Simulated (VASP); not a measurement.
# I (Im-3m) in VASP: relaxation of cell and atoms with PBE

Aim: the relaxation of cell and atoms of I with PBE.

Program: VASP 6.6.1. These are calculated values, not measurements. Logs are shortened: lines on timing, memory, paths and dates and some standing lists are left out, and cuts for length are marked.

**1. The cell of the first run**

It takes space group Im-3m (No. 229, cubic). Conventional cell: a = 3.862 Å, b = 3.862 Å, c = 3.862 Å, α = 90.00°, β = 90.00°, γ = 90.00°. Within 4.4 Å of I (site symmetry m-3m) lie 14 I at 3.34 to 3.86 Å.

**2. Relaxation of cell and atoms, PBE, target pressure 7.9 GPa, at which the enthalpy is minimised**

Input file INCAR:

```
SYSTEM = I
  PREC = Accurate
  ENCUT = 500
  EDIFF = 1E-7
  ISMEAR = -1
  SIGMA = 0.05
  LREAL = .FALSE.
  LASPH = .TRUE.
  NELM = 120
  ALGO = Normal
  ISIF = 3
  LWAVE = .FALSE.
  LCHARG = .FALSE.
  GGA = PE
  IBRION = 2
  NSW = 60
  EDIFFG = -0.005
  PSTRESS = 79.0
  GGA_COMPAT = .FALSE.
  NELMIN = 4
```

Input file KPOINTS:

```
Automatic mesh
0
G
  14 14 14
  0 0 0
```

Input file POSCAR:

```
I
1.0
   -1.9310273155      1.9310273155      1.9310273155
    1.9310273155     -1.9310273155      1.9310273155
    1.9310273155      1.9310273155     -1.9310273155
I
1
Direct
    0.0000000000      0.0000000000      0.0000000000
```

Potentials or basis: VASP PAW PBE potentials, release 64 (I).

Launch:

```sh
> cat potpaw_PBE.64/I/POTCAR > POTCAR
> mpirun -np 1 vasp_std > vasp.out
```

OUTCAR:

```text
SYSTEM = I
   PREC = Accurate
   ENCUT = 500
   EDIFF = 1E-7
   ISMEAR = -1
   LREAL = .FALSE.
   LASPH = .TRUE.
   NELM = 120
   ISIF = 3
   GGA = PE
   IBRION = 2
   NSW = 60
   EDIFFG = -0.005
   PSTRESS = 79.0
   NELMIN = 4

 ion  position               nearest neighbor table
   1  0.000  0.000  0.000-

  LATTYP: Found a body centered cubic cell.
 ALAT       =     3.8620546310

  Lattice vectors:

 A1 = (  -1.9310273155,   1.9310273155,   1.9310273155)
 A2 = (   1.9310273155,  -1.9310273155,   1.9310273155)
 A3 = (   1.9310273155,   1.9310273155,  -1.9310273155)

Analysis of symmetry for initial positions (statically):
=====================================================================
 Subroutine PRICEL returns:
 Original cell was already a primitive cell.

 Routine SETGRP: Setting up the symmetry group for a
 body centered cubic supercell.

 Subroutine GETGRP returns: Found 48 space group operations
 (whereof 48 operations were pure point group operations)
 out of a pool of 48 trial point group operations.

The static configuration has the point symmetry O_h .

Analysis of symmetry for dynamics (positions and initial velocities):
=====================================================================
 Subroutine PRICEL returns:
 Original cell was already a primitive cell.

 Routine SETGRP: Setting up the symmetry group for a
 body centered cubic supercell.

 Subroutine GETGRP returns: Found 48 space group operations
 (whereof 48 operations were pure point group operations)
 out of a pool of 48 trial point group operations.

The dynamic configuration has the point symmetry O_h .

 Subroutine INISYM returns: Found 48 space group operations
 (whereof 48 operations are pure point group operations),
 and found     1 'primitive' translations

----------------------------------------------------------------------------------------

                                     Primitive cell

  volume of cell :      28.8022

  direct lattice vectors                    reciprocal lattice vectors
    -1.931027315  1.931027315  1.931027315     0.000000000  0.258929532  0.258929532
     1.931027315 -1.931027315  1.931027315     0.258929532  0.000000000  0.258929532
     1.931027315  1.931027315 -1.931027315     0.258929532  0.258929532  0.000000000

  length of vectors
     3.344637421  3.344637421  3.344637421     0.366181657  0.366181657  0.366181657

  position of ions in fractional coordinates (direct lattice)
     0.000000000  0.000000000  0.000000000

[... 56 lines left out ...]
 [... further k-points ...]
   k-points           NKPTS =    104   k-points in BZ     NKDIM =    104   number of bands    NBANDS=      7
   number of dos      NEDOS =    301   number of ions     NIONS =      1
   total plane-waves  NPLWV =  13824
   dimension x,y,z NGX =    24 NGY =   24 NGZ =   24
   dimension x,y,z NGXF=    48 NGYF=   48 NGZF=   48
   ions per type =               1
   NGX,Y,Z   is equivalent  to a cutoff of  11.93, 11.93, 11.93 a.u.
   NGXF,Y,Z  is equivalent  to a cutoff of  23.86, 23.86, 23.86 a.u.
 SYSTEM =  I
   PREC   = accura    normal or accurate (medium, high low for compatibility)
   ISTART =      0    job   : 0-new  1-cont  2-samecut
   ICHARG =      2    charge: 1-file 2-atom 10-const
   ISPIN  =      1    spin polarized calculation?
   LNONCOLLINEAR =      F non collinear calculations
   LSORBIT =      F    spin-orbit coupling
   LASPH  =      T    aspherical Exc in radial PAW
   ENCUT  =  500.0 eV  36.75 Ry    6.06 a.u.   6.10  6.10  6.10*2*pi/ulx,y,z
   NELM   =    120;   NELMIN=  4; NELMDL= -5     # of ELM steps
   EDIFF  = 0.1E-06   stopping-criterion for ELM
   LREAL  =      F    real-space projection
   EDIFFG = -.5E-02   stopping-criterion for IOM
   NSW    =     60    number of steps for IOM
   IBRION =      2    ionic relax: 0-MD 1-quasi-New 2-CG
   NFREE  =      1    steps in history (QN), initial steepest desc. (CG)
   ISIF   =      3    stress and relaxation
   ISYM   =      2    0-nonsym 1-usesym 2-fastsym
   POTIM  = 0.5000    time-step for ionic-motion
   TEBEG  =    0.0;   TEEND  =   0.0 temperature during run
   PSTRESS=   79.0 pullay stress
   NELECT =       7.0000    total number of electrons
   NUPDOWN=      -1.0000    fix difference up-down
   EMIN   =  10.00;   EMAX   =-10.00  energy-range for DOS
   EFERMI =   0.00;   METHOD = LEGACY
   ISMEAR =    -1;   SIGMA  =   0.05  broadening in eV -4-tet -1-fermi 0-gaus
   EFERMI_NEDOS =   21; number of points for ismear=-14 and -15
   IALGO  =     38    algorithm
   IMIX   =      4    mixing-type and parameters
     AMIX     =   0.40;   BMIX     =  1.00
     AMIX_MAG =   1.60;   BMIX_MAG =  1.00
  volume/ion in A,a.u.               =      28.80       194.37
  Fermi-wavevector in a.u.,A,eV,Ry     =   1.021643  1.930625 14.201137  1.043754
  Thomas-Fermi vector in A             =   2.155279
   LORBIT       =      0    0 simple, 1 ext, 2 COOP (PROOUT), +10 PAW based schemes
   GGA     = PE    functional components
   LHFCALC =     F    Hartree Fock is set to
   AEXX    =    0.0000 exact exchange contribution
   IVDW    =     0    specifies the selected vdW correction
   LEPSILON=     F    determine dielectric tensor
   LRPA    =     F    only Hartree local field effects (RPA)
 conjugate gradient relaxation of ions
 non-spin polarized calculation
  energy-cutoff  :      500.00
  volume of cell :       28.80
 maximum number of plane-waves:       746
   NGX = 13   NGY = 13   NGZ = 13

--------------------------------------- Ionic step        1  -------------------------------------------

 number of electron       7.0000001 magnetization

 Free energy of the ion-electron system (eV)
  ---------------------------------------------------
  ext. energy  EPLUGINS =         0.00000000
  ---------------------------------------------------
  free energy    TOTEN  =        -0.90156836 eV

  energy without entropy =       -0.88988731  energy(sigma->0) =       -0.89572783

 E-fermi :   7.3945     XC(G=0): -10.0177

 val. band max:        7.3609150379   @ k =   0.1429   0.0714   0.0714
 cond. band min:       7.4241369049   @ k =  -0.1429   0.1429   0.1429
 fundamental gap:      0.0632218670
 Fermi energy:         7.3945209637

 k-point     1 :       0.0000    0.0000    0.0000
  band No.  band energies     occupation
      1      -7.6557      2.00000
      2       8.6542      0.00000
      3       8.6542      0.00000
      4       8.6542      0.00000
      5      15.7487      0.00000
      6      17.1081      0.00000
      7      17.1081      0.00000
[... 303 lines left out ...]
--------------------------------------- Ionic step        3  -------------------------------------------

 number of electron       7.0000002 magnetization

 Free energy of the ion-electron system (eV)
  ---------------------------------------------------
  ext. energy  EPLUGINS =         0.00000000
  ---------------------------------------------------
  free energy    TOTEN  =        -0.93304918 eV

  energy without entropy =       -0.92073867  energy(sigma->0) =       -0.92689393

 E-fermi :   7.0830     XC(G=0):  -9.9210

 val. band max:        7.0549164585   @ k =   0.1429   0.0714   0.0714
 cond. band min:       7.1094816699   @ k =  -0.1429   0.1429   0.1429
 fundamental gap:      0.0545652114
 Fermi energy:         7.0830120791

 k-point     1 :       0.0000    0.0000    0.0000
  band No.  band energies     occupation
      1      -7.7910      2.00000
      2       8.2894      0.00000
      3       8.2894      0.00000
      4       8.2894      0.00000
      5      15.2749      0.00000
      6      16.7981      0.00000
      7      16.7981      0.00000
[... 262 lines left out ...]
  energy  without entropy=       -0.9207386723  energy(sigma->0) =       -0.92689393

  enthalpy is  TOTEN    =         0.5162903359 eV   P V=        1.4493395140

 reached required accuracy - stopping structural energy minimisation
```

CONTCAR:

```text
I
   1.00000000000000
    -1.9441564514886096    1.9441564514886096    1.9441564514886096
     1.9441564514886096   -1.9441564514886096    1.9441564514886096
     1.9441564514886096    1.9441564514886096   -1.9441564514886096
  I
     1
Direct
     0.0000000000000000    0.0000000000000000    0.0000000000000000

  0.00000000E+00  0.00000000E+00  0.00000000E+00
```

Wall time 28 s (1 thread of Intel Xeon (Emerald Rapids), shared host); peak memory 0.15 GiB.

What came out:

* Free energy: -0.9330 eV
* Relaxed volume: 29.39 Å³/atom
* Relaxed cell: a = 3.367 Å, b = 3.367 Å, c = 3.367 Å, α = 109.47°, β = 109.47°, γ = 109.47°
* Space group after relaxing (to 0.1 Å): Im-3m (No. 229)
* Energy change on relaxing (the run minimises the enthalpy): -31.5 meV/atom
* Ionic steps: 3
* Pressure after relaxing: 7.9 GPa
* Band gap on the k mesh: zero (an odd number of electrons rules out a gap without spin polarisation)

Step by step:
| step | energy change (eV) | largest force (eV/Å) | pressure (GPa) | volume (Å³) |
| --- | --- | --- | --- | --- |
| 1 | 0.0000 | 0.0000 | 9.17 | 28.80 |
| 2 | -0.0490 | 0.0000 | 7.16 | 29.77 |
| 3 | -0.0315 | 0.0000 | 7.88 | 29.39 |

Final structure:
```
I
1.0
    -1.94416    1.94416    1.94416
     1.94416   -1.94416    1.94416
     1.94416    1.94416   -1.94416
I
1
Direct
  0.00000 0.00000 0.00000
```

Levels at points of the mesh, in eV from the Fermi level:
| k point | band 2 | band 3 | band 4 | band 5 | band 6 | band 7 |
| --- | --- | --- | --- | --- | --- | --- |
| (0.00, 0.00, 0.00) | 1.21 | 1.21 | 1.21 | 8.19 | 9.72 | 9.72 |
| (0.50, 0.00, 0.00) | -6.00 | -1.09 | 0.63 | 5.35 | 6.61 | 12.91 |
| (0.50, 0.50, 0.50) | -3.53 | -3.53 | -3.53 | 3.40 | 3.40 | 17.41 |

Caveat: the cell is relaxed towards a set pressure, so the run minimises the enthalpy, not the energy; spin-orbit coupling is left out, which moves the levels of the heavy elements; an odd number of electrons without spin polarisation forces a metal; a magnetic or distorted state may lie lower.

The gap in the log of VASP goes by the Fermi energy; the results here count the filled bands.